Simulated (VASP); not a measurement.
# Fe: single point with PBE

Fe:

```
Fe
1.0
     2.75378    0.00000    0.00000
     0.00000    2.75378    0.00000
     0.00000    0.00000    2.75378
Fe
2
Cartesian
  0.0000 0.0000 0.0000
  1.3769 1.3769 1.3769
```

```yaml
Program: VASP 6.6.1
Task: single point
Functional: PBE
Potentials_or_basis: VASP PAW PBE potentials, release 64 (Fe)
Cutoff: 600 eV
k_mesh: 18 × 18 × 18
Occupations: fermi-dirac, width 0.05 eV
Spin: collinear spin, ferromagnetic start
Starting_moments: "[2.138, 2.138] μB"
Dipole_correction: no
Further_INCAR_settings: ALGO = Normal; EDIFF = 1e-06; NBANDS = 19
```

* Pressure: 19.6 GPa
* Net moment: 4.12 μB per cell
* Site moments: Fe +2.04 μB
* Valence electrons inside the program's atomic spheres: Fe 7.46

Levels at points of the mesh, in eV from the Fermi level:
Spin up:
| k point | band 7 | band 8 | band 9 | band 10 | band 11 | band 12 | band 13 | band 14 |
| --- | --- | --- | --- | --- | --- | --- | --- | --- |
| (0.00, 0.00, 0.00) | -1.13 | -1.13 | 0.25 | 0.25 | 0.25 | 10.51 | 10.51 | 10.51 |
| (0.50, 0.00, 0.00) | -2.01 | -2.01 | -1.16 | -1.16 | 0.35 | 0.35 | 18.19 | 18.19 |
| (0.50, 0.50, 0.00) | -0.90 | -0.90 | 0.45 | 0.45 | 0.56 | 0.56 | 8.12 | 8.12 |
| (0.50, 0.50, 0.50) | -0.86 | -0.86 | -0.86 | -0.86 | 9.21 | 9.21 | 9.21 | 9.21 |
Spin down:
```tsv
k point	band 3	band 4	band 5	band 6	band 7	band 8	band 9	band 10
(0.00, 0.00, 0.00)	-3.68	-0.75	-0.75	-0.75	1.53	1.53	2.27	2.27
(0.50, 0.00, 0.00)	-1.20	-1.20	-0.31	-0.31	-0.31	-0.31	0.71	0.71
(0.50, 0.50, 0.00)	-2.17	-2.17	0.60	0.60	1.38	1.38	1.82	1.82
(0.50, 0.50, 0.50)	-2.28	-2.28	-2.28	-2.28	1.88	1.88	1.88	1.88
```

It took 2.4 min on 1 thread of Oxide Virtual Turin-like Processor (shared host), peak memory 0.23 GiB.

Caveat: the cell stands under pressure.
